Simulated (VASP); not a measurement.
# MgO in VASP: further runs

MgO is run at these levels: LDA; tasks: single point.

Program: VASP 6.6.1. These are calculated values, not measurements. Logs are shortened: lines on timing, memory, paths and dates and some standing lists are left out, and cuts for length are marked.

### Step 1. The cell of the first run

The cell holds a slab with vacuum, 2 atoms: a = 3.250 Å, b = 3.250 Å, c = 28.000 Å, α = 90.00°, β = 90.00°, γ = 120.00°.

### Step 2. Single point, LDA

Contents of INCAR:

```
ALGO     = Normal         # electronic algorithm
DIPOL    = 0.5 0.5 0.500
EDIFF    = 1E-6           # SCF threshold, eV
ENCUT    = 520            # plane-wave cutoff, eV
GGA_COMPAT= False        
IDIPOL   = 3            
ISIF     = 2              # what is computed and relaxed
ISMEAR   = 0              # smearing method
LASPH    = True           # aspherical terms in the spheres
LCHARG   = True           # write CHGCAR
LDIPOL   = True         
LELF     = True           # ELF
LREAL    = False          # projectors in reciprocal space
LVACPOTAV= True         
LVHAR    = True         
LWAVE    = False          # write WAVECAR
NBANDS   = 11             # bands
NELM     = 120            # most SCF steps
NELMDL   = -8           
PREC     = Accurate       # precision mode
SIGMA    = 0.02           # smearing width, eV
```

Contents of KPOINTS:

```
k-points
0
Gamma
  9 9 1
```

Contents of POSCAR:

```
MgO
1.0
    3.2500000000      0.0000000000      0.0000000000
   -1.6250000000      2.8145825623      0.0000000000
    0.0000000000      0.0000000000     28.0000000000
Mg O
1 1
Direct
    0.3333333333      0.6666666667      0.5000000000
    0.6666666667      0.3333333333      0.5000000000
```

Potentials or basis: VASP PAW LDA potentials, release 64 (Mg, O).

Command:

```
$ cat potpaw_LDA.64/Mg/POTCAR potpaw_LDA.64/O/POTCAR > POTCAR
$ mpirun -np 1 vasp_std > vasp.out
```

OUTCAR:

```text
EDIFF = 1E-6
   ENCUT = 520
   ISIF = 2
   ISMEAR = 0
   LASPH = True
   LREAL = False
   NELM = 120
   NELMDL = -8
   PREC = Accurate

 ion  position               nearest neighbor table
   1  0.333  0.667  0.500-   2 1.88   2 1.88   2 1.88
   2  0.667  0.333  0.500-   1 1.88   1 1.88   1 1.88

  LATTYP: Found a hexagonal cell.
 ALAT       =     3.2500000000
 C/A-ratio  =     8.6153846154

  Lattice vectors:

 A1 = (   3.2500000000,   0.0000000000,   0.0000000000)
 A2 = (  -1.6250000000,   2.8145825623,   0.0000000000)
 A3 = (   0.0000000000,   0.0000000000,  28.0000000000)

Analysis of symmetry for initial positions (statically):
=====================================================================
 Subroutine PRICEL returns:
 Original cell was already a primitive cell.

 Routine SETGRP: Setting up the symmetry group for a
 hexagonal supercell.

 Subroutine GETGRP returns: Found 12 space group operations
 (whereof 12 operations were pure point group operations)
 out of a pool of 24 trial point group operations.

The static configuration has the point symmetry D_3h.

Analysis of symmetry for dynamics (positions and initial velocities):
=====================================================================
 Subroutine PRICEL returns:
 Original cell was already a primitive cell.

 Routine SETGRP: Setting up the symmetry group for a
 hexagonal supercell.

 Subroutine GETGRP returns: Found 12 space group operations
 (whereof 12 operations were pure point group operations)
 out of a pool of 24 trial point group operations.

The dynamic configuration has the point symmetry D_3h.

 Subroutine INISYM returns: Found 12 space group operations
 (whereof 12 operations are pure point group operations),
 and found     1 'primitive' translations

----------------------------------------------------------------------------------------

                                     Primitive cell

  volume of cell :     256.1270

  direct lattice vectors                    reciprocal lattice vectors
     3.250000000  0.000000000  0.000000000     0.307692308  0.177646237  0.000000000
    -1.625000000  2.814582562  0.000000000     0.000000000  0.355292473  0.000000000
     0.000000000  0.000000000 28.000000000     0.000000000  0.000000000  0.035714286

  length of vectors
     3.250000000  3.250000000 28.000000000     0.355292473  0.355292473  0.035714286

  position of ions in fractional coordinates (direct lattice)
     0.333333333  0.666666667  0.500000000
     0.666666667  0.333333333  0.500000000

  ion indices of the primitive-cell ions
   primitive index   ion index
[... 76 lines left out ...]
   ISMEAR =     0;   SIGMA  =   0.02  broadening in eV -4-tet -1-fermi 0-gaus
   EFERMI_NEDOS =   21; number of points for ismear=-14 and -15
   IALGO  =     38    algorithm
   IMIX   =      4    mixing-type and parameters
     AMIX     =   0.40;   BMIX     =  1.00
     AMIX_MAG =   1.60;   BMIX_MAG =  1.00
  volume/ion in A,a.u.               =     128.06       864.22
  Fermi-wavevector in a.u.,A,eV,Ry     =   0.515568  0.974283  3.616576  0.265811
  Thomas-Fermi vector in A             =   1.531077
   LORBIT       =      0    0 simple, 1 ext, 2 COOP (PROOUT), +10 PAW based schemes
   GGA     = CA    functional components
   LHFCALC =     F    Hartree Fock is set to
   AEXX    =    0.0000 exact exchange contribution
   IVDW    =     0    specifies the selected vdW correction
   LEPSILON=     F    determine dielectric tensor
   LRPA    =     F    only Hartree local field effects (RPA)
 non-spin polarized calculation
 Gauss-broadening in eV      SIGMA  =   0.02
  energy-cutoff  :      520.00
  volume of cell :      256.13
 maximum number of plane-waves:      6984
   NGX = 13   NGY = 13   NGZ =105

 number of electron       8.0000004 magnetization

 dipolmoment           0.000000      0.000000     -0.000000 electrons x Angstroem

 Free energy of the ion-electron system (eV)
  ---------------------------------------------------
  ext. energy  EPLUGINS =         0.00000000
  ---------------------------------------------------
  free energy    TOTEN  =       -12.04724647 eV

  energy without entropy =      -12.04724647  energy(sigma->0) =      -12.04724647

 E-fermi :  -5.2583     XC(G=0):  -1.4193

 val. band max:       -5.3441302782   @ k =   0.3333   0.3333   0.0000
 cond. band min:      -1.8404516386   @ k =   0.0000   0.0000   0.0000
 fundamental gap:      3.5036786396
 Fermi energy:        -5.2582656810

 k-point     1 :       0.0000    0.0000    0.0000
  band No.  band energies     occupation
      1     -20.4293      2.00000
      2      -6.3661      2.00000
      3      -5.6595      2.00000
      4      -5.6595      2.00000
      5      -1.8405      0.00000
      6       0.0034      0.00000
      7       0.5996      0.00000
      8       0.9183      0.00000
      9       0.9909      0.00000
     10       1.7783      0.00000
     11       1.8731      0.00000
[... 141 lines left out ...]
 k-point    12 :       0.3333    0.3333    0.0000
  band No.  band energies     occupation
      1     -19.8936      2.00000
      2      -7.0970      2.00000
      3      -6.9660      2.00000
      4      -5.3441      2.00000
      5       3.4334      0.00000
      6       3.8623      0.00000
      7       3.9148      0.00000
      8       4.2169      0.00000
      9       5.4748      0.00000
     10       6.2472      0.00000
     11       6.8608      0.00000

------------------------ aborting loop because EDIFF is reached ----------------------------------------

 vacuum level on the upper side and lower side of the slab       (xc-potential included)        -0.144        -0.144

  FORCE on cell =-STRESS in cart. coord.  units (eV):
  Direction    XX          YY          ZZ          XY          YZ          ZX
  --------------------------------------------------------------------------------------
  -------------------------------------------------------------------------------------
  Total       -0.1186055     -0.1186055     -0.0207088      0.0000000      0.0000000      0.0000000
  in kB       -0.7419253     -0.7419253     -0.1295419      0.0000000      0.0000000      0.0000000
  external PRESSURE =      -0.5377975 kB  Pullay stress =       0.0000000 kB

 VOLUME and BASIS-vectors are now :
 -----------------------------------------------------------------------------
  energy-cutoff  :      520.00
  volume of cell :      256.13
      direct lattice vectors                 reciprocal lattice vectors
     3.250000000  0.000000000  0.000000000     0.307692308  0.177646237  0.000000000
    -1.625000000  2.814582562  0.000000000     0.000000000  0.355292473  0.000000000
     0.000000000  0.000000000 28.000000000     0.000000000  0.000000000  0.035714286

 POSITION                                       TOTAL-FORCE (eV/Angst)
 -----------------------------------------------------------------------------------
     -0.00000      1.87639     14.00000        -0.000000      0.000000      0.000000
      1.62500      0.93819     14.00000         0.000000     -0.000000      0.000000
 -----------------------------------------------------------------------------------
    total drift:                               -0.000000      0.000000      0.000000

  FREE ENERGIE OF THE ION-ELECTRON SYSTEM (eV)
  ---------------------------------------------------
  free  energy   TOTEN  =       -12.0472464681 eV

  energy  without entropy=      -12.0472464681  energy(sigma->0) =      -12.04724647

 vacuum level on the upper side and lower side of the slab         0.610         0.610
```

OSZICAR:

```text
N       E                     dE             d eps       ncg     rms          rms(c)
DAV:   1     0.644123435753E+02    0.64412E+02   -0.25350E+03   288   0.456E+02
DAV:   2    -0.553977045863E+01   -0.69952E+02   -0.61438E+02   401   0.985E+01
DAV:   3    -0.152931608851E+02   -0.97534E+01   -0.97421E+01   335   0.543E+01
[... 16 lines left out ...]
DAV:  20    -0.120472262807E+02   -0.68166E-04   -0.46034E-06   276   0.553E-03    0.638E-04
DAV:  21    -0.120472387330E+02   -0.12452E-04   -0.15270E-07   303   0.206E-03    0.944E-04
DAV:  22    -0.120472442508E+02   -0.55177E-05   -0.20889E-07   299   0.225E-03    0.379E-04
DAV:  23    -0.120472462604E+02   -0.20096E-05   -0.70487E-08   308   0.115E-03    0.229E-04
DAV:  24    -0.120472464681E+02   -0.20772E-06   -0.95680E-09   316   0.432E-04
   1 F= -.12047246E+02 E0= -.12047246E+02  d E =-.275525E-11
```

stdout:

```text
POSCAR found type information on POSCAR MgO
 POSCAR found :  2 types and       2 ions
 scaLAPACK will be used
 LDA part: xc-table for (Slater(with rela. corr.)+CA(PZ))
 , standard interpolation
 POSCAR, INCAR and KPOINTS ok, starting setup
 FFT: planning ... GRIDC
 FFT: planning ... GRID_SOFT
 FFT: planning ... GRID
 WAVECAR not read
 entering main loop
```

Wall time 46 s (1 thread of Intel Xeon Platinum 8559C (Emerald Rapids), shared host); peak memory 0.27 GiB.

Results:

- Free energy: -12.0472 eV
- Band gap on the k mesh: 3.50 eV, indirect (least direct gap 3.82 eV)
- Ionisation potential of the upper face: 5.95 eV

Levels at points of the mesh, in eV from the valence-band top:
```csv
k point,band 1,band 2,band 3,band 4,band 5,band 6,band 7,band 8,band 9
"(0.00, 0.00, 0.00)",-15.09,-1.02,-0.32,-0.32,3.50,5.35,5.94,6.26,6.33
```

### Step 3. Single point, LDA

This run uses another cell than the first one, of 131.32 Å³/atom, 1.025 times its volume.

Contents of INCAR:

```
PREC     = Accurate       # precision mode
ENCUT    = 520            # plane-wave cutoff, eV
EDIFF    = 1E-6           # SCF threshold, eV
ISMEAR   = 0              # smearing method
SIGMA    = 0.02           # smearing width, eV
LREAL    = False          # projectors in reciprocal space
LASPH    = True           # aspherical terms in the spheres
NELM     = 120            # most SCF steps
ALGO     = Normal         # electronic algorithm
ISIF     = 2              # what is computed and relaxed
LWAVE    = False          # write WAVECAR
LCHARG   = True           # write CHGCAR
LDIPOL   = True         
IDIPOL   = 3            
DIPOL    = 0.5 0.5 0.500
LELF     = True           # ELF
LVHAR    = True         
LVACPOTAV= True         
NBANDS   = 11             # bands
GGA_COMPAT= False        
NELMDL   = -8
```

Contents of KPOINTS:

```
regular mesh
0
Gamma
  9 9 1
```

Contents of POSCAR:

```
MgO
1.0
    3.2910000000      0.0000000000      0.0000000000
   -1.6455000000      2.8500896038      0.0000000000
    0.0000000000      0.0000000000     28.0000000000
Mg O
1 1
Direct
    0.3333333333      0.6666666667      0.5000000000
    0.6666666667      0.3333333333      0.5000000000
```

Potentials or basis: VASP PAW LDA potentials, release 64 (Mg, O).

Command:

```
$ cat potpaw_LDA.64/Mg/POTCAR potpaw_LDA.64/O/POTCAR > POTCAR
$ mpirun -np 1 vasp_std > vasp.out
```

Wall time 52 s (1 thread of Intel Xeon Platinum 8559C (Emerald Rapids), shared host); peak memory 0.27 GiB.

The run converged. Its results:

* Free energy: -12.0325 eV
* Band gap on the k mesh: 3.40 eV, indirect (least direct gap 3.75 eV)
* Ionisation potential of the upper face: 5.92 eV

Levels at points of the mesh, in eV from the valence-band top:
```tsv
k point	band 1	band 2	band 3	band 4	band 5	band 6	band 7	band 8
(0.00, 0.00, 0.00)	-15.04	-0.98	-0.35	-0.35	3.40	5.30	5.91	6.23
```
